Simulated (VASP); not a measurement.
# Ni (P6/mmm) in VASP: a series of runs, part 2 of 3

VASP 6.6.1. The steps go on from the part before.

## Step 4: Relaxation of cell and atoms, BLYP

This run uses another cell than the first one, of 10.94 Å³/atom, 0.904 times its volume.

INCAR reads:

```
PREC     = Accurate       # precision mode
ENCUT    = 600            # plane-wave cutoff, eV
EDIFF    = 1E-6           # SCF threshold, eV
ISMEAR   = -1             # smearing method
SIGMA    = 0.1            # smearing width, eV
LREAL    = False          # projectors in reciprocal space
LASPH    = True           # aspherical terms in the spheres
NELM     = 80             # most SCF steps
ALGO     = Normal         # electronic algorithm
ISIF     = 3              # what is computed and relaxed
LWAVE    = False          # write WAVECAR
LCHARG   = False          # write CHGCAR
GGA      = B5             # functional
ALDAX    = 1.0          
AGGAX    = 1.0          
AGGAC    = 1.0          
ALDAC    = 0.0          
IBRION   = 2              # ionic algorithm
NSW      = 80             # ionic steps
EDIFFG   = -0.01          # ionic threshold
```

KPOINTS reads:

```
regular mesh
0
Gamma
  9 9 13
```

POSCAR reads:

```
Ni
1.0
    3.9540713024      0.0000000000      0.0000000000
   -1.9770356512      3.4243261962      0.0000000000
    0.0000000000      0.0000000000      2.4238457083
Ni
3
Direct
    0.0000000000      0.0000000000      0.0000000000
    0.3333333333      0.6666666667      0.5000000000
    0.6666666667      0.3333333333      0.5000000000
```

Potentials or basis: VASP PAW PBE potentials, release 64 (Ni).

Started as:

```console
cat potpaw_PBE.64/Ni/POTCAR > POTCAR
mpirun -np 1 vasp_std > vasp.out
```

OUTCAR:

```text
PREC = Accurate
   ENCUT = 600
   EDIFF = 1E-6
   ISMEAR = -1
   LREAL = False
   LASPH = True
   NELM = 80
   ISIF = 3
   GGA = B5
   IBRION = 2
   NSW = 80
   EDIFFG = -0.01

 ion  position               nearest neighbor table
   1  0.000  0.000  0.000-   2 2.58   3 2.58   2 2.58   3 2.58   2 2.58   2 2.58   3 2.58   3 2.58
                             3 2.58   3 2.58   2 2.58   2 2.58
   2  0.333  0.667  0.500-   3 2.28   3 2.28   3 2.28   1 2.58   1 2.58   1 2.58   1 2.58   1 2.58
                             1 2.58
   3  0.667  0.333  0.500-   2 2.28   2 2.28   2 2.28   1 2.58   1 2.58   1 2.58   1 2.58   1 2.58
                             1 2.58

  LATTYP: Found a hexagonal cell.
 ALAT       =     3.9540713024
 C/A-ratio  =     0.6130000000

  Lattice vectors:

 A1 = (   3.9540713024,   0.0000000000,   0.0000000000)
 A2 = (  -1.9770356512,   3.4243261962,   0.0000000000)
 A3 = (   0.0000000000,   0.0000000000,   2.4238457083)

Analysis of symmetry for initial positions (statically):
=====================================================================
 Subroutine PRICEL returns:
 Original cell was already a primitive cell.

 Routine SETGRP: Setting up the symmetry group for a
 hexagonal supercell.

 Subroutine GETGRP returns: Found 24 space group operations
 (whereof 24 operations were pure point group operations)
 out of a pool of 24 trial point group operations.

The static configuration has the point symmetry D_6h.

Analysis of symmetry for dynamics (positions and initial velocities):
=====================================================================
 Subroutine PRICEL returns:
 Original cell was already a primitive cell.

 Routine SETGRP: Setting up the symmetry group for a
 hexagonal supercell.

 Subroutine GETGRP returns: Found 24 space group operations
 (whereof 24 operations were pure point group operations)
 out of a pool of 24 trial point group operations.

The dynamic configuration has the point symmetry D_6h.

 Subroutine INISYM returns: Found 24 space group operations
 (whereof 24 operations are pure point group operations),
 and found     1 'primitive' translations

----------------------------------------------------------------------------------------

                                     Primitive cell

  volume of cell :      32.8189

  direct lattice vectors                    reciprocal lattice vectors
     3.954071302  0.000000000  0.000000000     0.252903887  0.146014127  0.000000000
    -1.977035651  3.424326196  0.000000000     0.000000000  0.292028254  0.000000000
     0.000000000  0.000000000  2.423845708     0.000000000  0.000000000  0.412567515

  length of vectors
     3.954071302  3.954071302  2.423845708     0.292028254  0.292028254  0.412567515

  position of ions in fractional coordinates (direct lattice)
     0.000000000  0.000000000  0.000000000
     0.333333333  0.666666667  0.500000000
     0.666666667  0.333333333  0.500000000

  ion indices of the primitive-cell ions
   primitive index   ion index
                 1           1
                 2           2
                 3           3

----------------------------------------------------------------------------------------
[... 51 lines left out ...]
 [... further k-points ...]
   k-points           NKPTS =     84   k-points in BZ     NKDIM =     84   number of bands    NBANDS=     19
   number of dos      NEDOS =    301   number of ions     NIONS =      3
   total plane-waves  NPLWV =  20480
   dimension x,y,z NGX =    32 NGY =   32 NGZ =   20
   dimension x,y,z NGXF=    64 NGYF=   64 NGZF=   40
   ions per type =               3
   NGX,Y,Z   is equivalent  to a cutoff of  13.45, 13.45, 13.72 a.u.
   NGXF,Y,Z  is equivalent  to a cutoff of  26.91, 26.91, 27.44 a.u.
 SYSTEM =  unknown system
   PREC   = accura    normal or accurate (medium, high low for compatibility)
   ISTART =      0    job   : 0-new  1-cont  2-samecut
   ICHARG =      2    charge: 1-file 2-atom 10-const
   ISPIN  =      1    spin polarized calculation?
   LNONCOLLINEAR =      F non collinear calculations
   LSORBIT =      F    spin-orbit coupling
   LASPH  =      T    aspherical Exc in radial PAW
   ENCUT  =  600.0 eV  44.10 Ry    6.64 a.u.   7.90  7.90  4.84*2*pi/ulx,y,z
   NELM   =     80;   NELMIN=  2; NELMDL= -5     # of ELM steps
   EDIFF  = 0.1E-05   stopping-criterion for ELM
   LREAL  =      F    real-space projection
   EDIFFG = -.1E-01   stopping-criterion for IOM
   NSW    =     80    number of steps for IOM
   IBRION =      2    ionic relax: 0-MD 1-quasi-New 2-CG
   NFREE  =      1    steps in history (QN), initial steepest desc. (CG)
   ISIF   =      3    stress and relaxation
   ISYM   =      2    0-nonsym 1-usesym 2-fastsym
   POTIM  = 0.5000    time-step for ionic-motion
   TEBEG  =    0.0;   TEEND  =   0.0 temperature during run
   PSTRESS=    0.0 pullay stress
   NELECT =      30.0000    total number of electrons
   NUPDOWN=      -1.0000    fix difference up-down
   EMIN   =  10.00;   EMAX   =-10.00  energy-range for DOS
   EFERMI =   0.00;   METHOD = LEGACY
   ISMEAR =    -1;   SIGMA  =   0.10  broadening in eV -4-tet -1-fermi 0-gaus
   EFERMI_NEDOS =   21; number of points for ismear=-14 and -15
   IALGO  =     38    algorithm
   IMIX   =      4    mixing-type and parameters
     AMIX     =   0.40;   BMIX     =  1.00
     AMIX_MAG =   1.60;   BMIX_MAG =  1.00
  volume/ion in A,a.u.               =      10.94        73.82
  Fermi-wavevector in a.u.,A,eV,Ry     =   1.588816  3.002428 34.345698  2.524338
  Thomas-Fermi vector in A             =   2.687762
   LORBIT       =      0    0 simple, 1 ext, 2 COOP (PROOUT), +10 PAW based schemes
   GGA     = B5    functional components
   LHFCALC =     F    Hartree Fock is set to
   AEXX    =    0.0000 exact exchange contribution
   IVDW    =     0    specifies the selected vdW correction
   LEPSILON=     F    determine dielectric tensor
   LRPA    =     F    only Hartree local field effects (RPA)
 conjugate gradient relaxation of ions
 non-spin polarized calculation
  energy-cutoff  :      600.00
  volume of cell :       32.82
 maximum number of plane-waves:      1110
 NGX is ok and might be reduce to    32
   NGX = 15   NGY = 15   NGZ =  9

--------------------------------------- Ionic step        1  -------------------------------------------

 number of electron      30.0000011 magnetization

 Free energy of the ion-electron system (eV)
  ---------------------------------------------------
  ext. energy  EPLUGINS =         0.00000000
  ---------------------------------------------------
  free energy    TOTEN  =       -13.45899111 eV

  energy without entropy =      -13.20126735  energy(sigma->0) =      -13.33012923

------------------------ aborting loop because EDIFF is reached ----------------------------------------

  FORCE on cell =-STRESS in cart. coord.  units (eV):
  Direction    XX          YY          ZZ          XY          YZ          ZX
  --------------------------------------------------------------------------------------
  -------------------------------------------------------------------------------------
  Total        2.8493777      2.8493777      1.5800456      0.0000000      0.0000000      0.0000000
  in kB      139.1028452    139.1028452     77.1357328      0.0000000      0.0000000      0.0000000
  external PRESSURE =     118.4471410 kB  Pullay stress =       0.0000000 kB
[... 172 lines left out ...]
--------------------------------------- Ionic step        6  -------------------------------------------

 number of electron      30.0000000 magnetization

 Free energy of the ion-electron system (eV)
  ---------------------------------------------------
  ext. energy  EPLUGINS =         0.00000000
  ---------------------------------------------------
  free energy    TOTEN  =       -13.53952417 eV

  energy without entropy =      -13.27134444  energy(sigma->0) =      -13.40543431

 E-fermi :   8.7652     XC(G=0): -12.2697

 val. band max:        8.7639674461   @ k =   0.3333   0.3333   0.4615
 cond. band min:       8.7657575940   @ k =   0.4444   0.1111   0.2308
 fundamental gap:      0.0017901479
 Fermi energy:         8.7651846791

 k-point     1 :       0.0000    0.0000    0.0000
  band No.  band energies     occupation
      1       0.5088      2.00000
      2       5.2670      2.00000
      3       6.3277      2.00000
      4       6.3277      2.00000
      5       6.3510      2.00000
      6       6.3510      2.00000
[... 505 lines left out ...]
      6       6.5059      2.00000
[... 11 lines left out ...]
     18       8.7688      0.98207
     19      19.8957      0.00000

 [... further k-points ...]

------------------------ aborting loop because EDIFF is reached ----------------------------------------

  FORCE on cell =-STRESS in cart. coord.  units (eV):
  Direction    XX          YY          ZZ          XY          YZ          ZX
  --------------------------------------------------------------------------------------
  -------------------------------------------------------------------------------------
  Total        0.0182170      0.0182170      0.0201147      0.0000000     -0.0000000      0.0000000
  in kB        0.8366400      0.8366400      0.9237943      0.0000000     -0.0000000      0.0000000
  external PRESSURE =       0.8656914 kB  Pullay stress =       0.0000000 kB
[... 18 lines left out ...]
  FREE ENERGIE OF THE ION-ELECTRON SYSTEM (eV)
  ---------------------------------------------------
  free  energy   TOTEN  =       -13.5395241678 eV

  energy  without entropy=      -13.2713444442  energy(sigma->0) =      -13.40543431

 reached required accuracy - stopping structural energy minimisation
```

Run time: 2.3 min. Hardware: 1 thread of Intel Xeon 6975P-C (Granite Rapids), shared host; peak memory 0.19 GiB.

Results:

```yaml
Free_energy: -13.5395 eV
Relaxed_volume: 11.63 Å³/atom
Relaxed_cell: a = 4.061 Å, b = 4.061 Å, c = 2.442 Å, α = 90.00°, β = 90.00°, γ = 120.00°
Space_group_after_relaxing_to_0.05_Å: P6/mmm (No. 191)
Energy_gained_by_relaxing: 26.8 meV/atom
Ionic_steps: 6
Pressure_after_relaxing: 0.1 GPa
Band_gap_on_the_k_mesh: zero (band 15 reaches 9.12 eV, above the bottom of band 16 at 8.60 eV)
```

The path:
```tsv
step	energy change (eV)	largest force (eV/Å)	pressure (GPa)	volume (Å³)
1	0.0000	0.0000	11.84	32.82
2	-0.0348	0.0000	-7.47	36.81
3	-0.0794	0.0000	-0.27	35.00
4	-0.0794	0.0000	-0.13	34.95
5	-0.0805	0.0000	0.04	34.90
6	-0.0805	0.0000	0.09	34.89
```

Final structure:
```cif
data_structure
_symmetry_space_group_name_H-M 'P 1'
_symmetry_Int_Tables_number 1
_cell_length_a 4.0612
_cell_length_b 4.0612
_cell_length_c 2.4423
_cell_angle_alpha 90.000
_cell_angle_beta 90.000
_cell_angle_gamma 120.000
_cell_volume 34.89
loop_
_atom_site_label
_atom_site_type_symbol
_atom_site_fract_x
_atom_site_fract_y
_atom_site_fract_z
_atom_site_occupancy
Ni1 Ni 0.00000 0.00000 0.00000 1
Ni2 Ni 0.33333 0.66667 0.50000 1
Ni3 Ni 0.66667 0.33333 0.50000 1
```

Caveat: the PAW data sets were made with another functional, which shifts forces and pressure a little; the run has no spin polarisation. Spin polarisation is off, so any magnetic state and its effect on volume and gap are missing.

(Part 2 of 3 ends here.)
